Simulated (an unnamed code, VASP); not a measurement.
## Two plane-wave programs on LiOs

The input INCAR:

```
SYSTEM = LiOs
ALGO = Normal
EDIFF = 1E-6
EDIFFG = -0.04
ENCUT = 600
GGA = PE
IBRION = 2
ISIF = 3
ISMEAR = 0
LASPH = .True.
LCHARG = .False.
LREAL = .False.
LWAVE = .False.
NELM = 80
NSW = 90
PREC = Accurate
SIGMA = 0.1
```

KPOINTS

```
k-points
0
Gamma
  4 6 2
  0 0 0
```

File POSCAR:

```
LiOs
1.0
    4.4352875100      0.0000000000      0.0000000000
    0.0000000000      3.1362218800      0.0000000000
    0.0000000000      0.0000000000      8.8705750200
Li Os
2 2
Direct
    0.7500000000      0.0000000000      0.3750000000
    0.2500000000      0.0000000000      0.6250000000
    0.7500000000      0.0000000000      0.8750000000
    0.2500000000      0.0000000000      0.1250000000
```

Input for the unnamed code:

```yaml
crystal:
  lattice:
    - [4.43528751, 0.0, 0.0]
    - [0.0, 3.13622188, 0.0]
    - [0.0, 0.0, 8.87057502]
  atoms:
    - { symbol: Li, position: [0.75, 0.0, 0.375] }
    - { symbol: Li, position: [0.25, 0.0, 0.625] }
    - { symbol: Os, position: [0.75, 0.0, 0.875] }
    - { symbol: Os, position: [0.25, 0.0, 0.125] }
basis:
  ecutwfc: 420
kpoints:
  mp_grid: { grid: [4, 6, 2] }
hamiltonian:
  xc: pbe
scf:
  occupations: { method: gaussian, width: 0.1 }
  lower_state_search: "off"
output:
  forces: true
  stress: true
  eigenvalues: true
relax:
  adjacent_minimum: "off"
  f_tol: 0.04
  max_steps: 70
  cell: { stress_tol: 0.4 }
```

Alike in both runs: task relaxation of cell and atoms; functional PBE; k mesh 4 × 6 × 2; occupations gaussian, width 0.1 eV; no spin polarisation.

|  | VASP | unnamed code |
| --- | --- | --- |
| version | VASP 6.6.1 | unnamed code |
| potentials or method | VASP PAW PBE potentials, release 64 (Li_sv, Os), cutoff 600 eV | scalar-relativistic, plane waves, PAW |
| valence electrons in the cell | 22 | 38 |

|  | VASP | unnamed code | unnamed code less VASP |
| --- | --- | --- | --- |
| gap on the k mesh at the Fermi level, each at its own relaxed structure (eV) | none | none | - |
| relaxed volume (Å³/atom) | 15.05 | 15.07 | +0.020 |
| relaxed length of the cell vector where the two differ most in proportion (Å) | 5.329 | 5.336 | +0.0072 |

A gap of «none» marks a metal or a gap that the smearing closes. VASP's potentials hold 22 valence electrons a cell and the unnamed code's 38, so a difference there can come from the potentials and not from the codes.

Spin-orbit coupling is off throughout. Noted on VASP's run: the cutoff is under 1.25 times that of the potentials, so the pressure is a little rough; the volume moved by over 15 %.

Run times:

- unnamed code: 64 s of wall time on 1 thread of an Arm Neoverse V1, started by `dft run input.yaml --threads 1 --pin off --max-ram 2048MiB --backend cpu --events-out ev --progress --plain --runs-dir out`.

Each time is that of a single run on a shared host, so it is rough. The unnamed code's time covers its whole relaxation, of 17 steps. The unnamed code was a development build. These times show the scale of the cost.
